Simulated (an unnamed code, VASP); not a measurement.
**SiO2: VASP beside the unnamed code**

```
CELL_PARAMETERS angstrom
4.08040 0.00000 0.00000
0.00000 4.08040 0.00000
0.00000 0.00000 2.72520
ATOMIC_POSITIONS crystal
Si 0.50000 0.50000 0.50000
Si 0.00000 0.00000 0.00000
O 0.69443 0.69443 0.00000
O 0.19443 0.80557 0.50000
O 0.30557 0.30557 0.00000
O 0.80557 0.19443 0.50000
```

Alike in both runs: task single point; functional LDA; k mesh 6 × 6 × 8; occupations gaussian, width 0.05 eV; no spin polarisation.

```csv
,VASP,unnamed code
version,VASP 6.6.1,unnamed code
potentials or method,"VASP PAW LDA potentials, release 64 (Si, O_h)","scalar-relativistic, plane waves, PAW"
plane-wave cutoff (eV),1340,520
valence electrons in the cell,32,32
```

```tsv
	VASP	unnamed code	unnamed code less VASP
gap on the k mesh at the Fermi level (eV)	5.89	5.87	-0.019
least direct gap on the mesh (eV)	5.89	5.87	-0.019
pressure (GPa)	3.4	2.8	-0.59
traceless stress, the component that is largest in VASP (GPa)	-12.39	-12.61	-0.223
rms of the force components (eV/Å)	0.137	0.132	-0.0042
```

The unnamed code warns that its potentials were made for another functional, while VASP's fit it. LDA's correlation is that of Perdew and Zunger in VASP and of Perdew and Wang (1992) in the unnamed code. Atom by atom the forces differ by 0.004 eV/Å (rms over components).

Time and hardware:

- unnamed code: 4.3 s of wall time on 2 threads of an Arm Neoverse N1, started by `dft run input.yaml --threads 2 --pin off --max-ram 4096MiB --backend cpu --events-out ev --progress --plain --runs-dir out`.

Each time is that of a single run on a host shared with other jobs, which can slow it. A run may also have computed things that aren't shown. The unnamed code was a development build. These times show the scale of the cost.
